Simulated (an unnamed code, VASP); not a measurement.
**One calculation of TiClF, two programs**

```xyz
3
Lattice="4.1445 0.0000 0.0000 -2.0722 3.5892 0.0000 0.0000 0.0000 3.2340" Properties=species:S:1:pos:R:3 pbc="T T T"
Ti    0.0000    2.3928    1.6170
Cl    0.0000    0.0000    1.6170
F     2.0722    1.1964    0.0000
```

Change from the starting cell: species swapped into the HoAlGa type (P-6m2, No. 187).

Alike in both runs: functional PBE; k mesh 12 × 12 × 14; occupations gaussian, width 0.1 eV; collinear spin.

The unnamed code relaxed the structure, and its values are those at the end. VASP's run is a single point on that final structure, the one shown.

```csv
,VASP,unnamed code
version,VASP 6.6.1,unnamed code
potentials or method,"VASP PAW PBE potentials, release 64 (Ti_sv, Cl, F)","scalar-relativistic, plane waves, PAW"
plane-wave cutoff (eV),520,420
valence electrons in the cell,26,26
```

The unnamed code gave:

| Item | Value |
| --- | --- |
| gap on the k mesh at the Fermi level (eV) | none |
| pressure (GPa) | 0.0 |
| net moment per atom (μB) | 0.65 |
| size of the moment on the site where the two differ most (μB) | 1.36 |

Question: Estimate VASP's values.

Answer: gap on the k mesh at the Fermi level (eV): none; pressure (GPa): -1.5; net moment per atom (μB): 0.48; size of the moment on the site where the two differ most (μB): 1.14.

The net moments are unlike, so the other rows may belong to different states. Site moments also hang on the region over which each program counts them. A gap of «none» marks a metal or a gap that the smearing closes.

Cost of the runs:

- unnamed code: 174 s of wall time on 1 thread of an Intel Xeon at 2.7 GHz, started by `dft run input.yaml --threads 1 --pin off --max-ram 2560MiB --backend cpu --events-out ev --progress --plain --runs-dir out`.

Each run was timed once on a host shared with other jobs, which can slow it. The unnamed code's time covers its whole relaxation, of 4 steps. The unnamed code was a development build.
